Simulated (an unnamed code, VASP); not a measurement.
WS2: VASP beside the unnamed code

```
S W
1.0
     3.12385    0.00000    0.00000
    -1.56192    2.70533    0.00000
     0.00000    0.00000   24.97026
S W
2 1
Direct
  0.66667 0.33333 0.57964
  0.66667 0.33333 0.70690
  0.00000 0.00000 0.64414
```

Alike in both runs: task single point; functional PBEsol; dispersion D3(BJ); k mesh 12 × 12 × 1; occupations gaussian, width 0.04 eV; no spin polarisation.

|  | VASP | unnamed code |
| --- | --- | --- |
| version | VASP 6.6.1 | unnamed code |
| potentials or method | VASP PAW PBE potentials, release 64 (S, W_sv), cutoff 400 eV | scalar-relativistic, plane waves, PAW |
| valence electrons in the cell | 26 | 26 |

```tsv
	VASP	unnamed code	unnamed code less VASP
gap on the k mesh at the Fermi level (eV)	1.92	1.92	0.000
least direct gap on the mesh (eV)	2.08	2.08	-0.004
rms of the force components (eV/Å)	0.326	0.330	+0.0041
```

VASP's potentials were made for PBE, not for PBEsol, and the unnamed code warns of the same on its side.

Neither program's run includes spin-orbit coupling.

Time and hardware:

- unnamed code: 11 s of wall time on 2 threads of an Arm Neoverse N1, started by `dft run input.yaml --threads 2 --pin off --max-ram 5120MiB --backend cpu --events-out ev --progress --plain --runs-dir out`.

Each time is that of a single run on a host shared with other jobs, which can slow it. A run may also have computed things that aren't shown. The unnamed code was a development build. These times show the scale of the cost.
